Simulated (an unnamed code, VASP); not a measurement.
## One calculation of Sn3As2, two programs

```
Sn As
1.0
     2.09889    1.21180    8.67620
    -2.09889    1.21180    8.67620
     0.00000   -2.42359    8.67620
Sn As
3 2
Direct
  0.78929 0.78929 0.78929
  0.00000 0.00000 0.00000
  0.21071 0.21071 0.21071
  0.59919 0.59919 0.59919
  0.40081 0.40081 0.40081
```

Change from the starting cell: species swapped into the Bi2Te3 type (R-3m, No. 166).

Alike in both runs: functional PBE; k mesh 5 × 5 × 5; occupations gaussian, width 0.2 eV; no spin polarisation.

The unnamed code relaxed the structure, and its values are those at the end. VASP's run is a single point on that final structure, the one shown.

```csv
,VASP,unnamed code
version,VASP 6.6.1,unnamed code
potentials or method,"VASP PAW PBE potentials, release 64 (Sn_d, As)","scalar-relativistic, plane waves, PAW"
plane-wave cutoff (eV),520,420
valence electrons in the cell,52,72
```

VASP gave:

| Property | Result |
| --- | --- |
| gap on the k mesh at the Fermi level (eV) | none |
| pressure (GPa) | 0.0 |
| rms of the force components (eV/Å) | 0.022 |

Problem. Estimate the unnamed code's values.

Solution. gap on the k mesh at the Fermi level (eV): none; pressure (GPa): 0.0; rms of the force components (eV/Å): 0.026.

A gap of «none» marks a metal or a gap that the smearing closes. VASP's potentials hold 52 valence electrons a cell and the unnamed code's 72, so a difference there can come from the potentials and not from the codes.

Run times:

|  | unnamed code | VASP |
| --- | --- | --- |
| wall time | 23 s | not given |
| run on | 1 thread | 1 core |
| processor | Intel Xeon 6975P-C (Granite Rapids) | Intel Xeon Platinum 8259CL (Skylake/Cascade Lake) |
| launch command | `dft run input.yaml --threads 1 --pin off --max-ram 2560MiB --backend cpu --events-out ev --progress --plain --runs-dir out` | `mpirun -np 1 vasp_std > vasp.out` |

Each run was timed once on a host shared with other jobs, which can slow it. The unnamed code's time covers its whole relaxation, of 6 steps. The unnamed code was a development build.
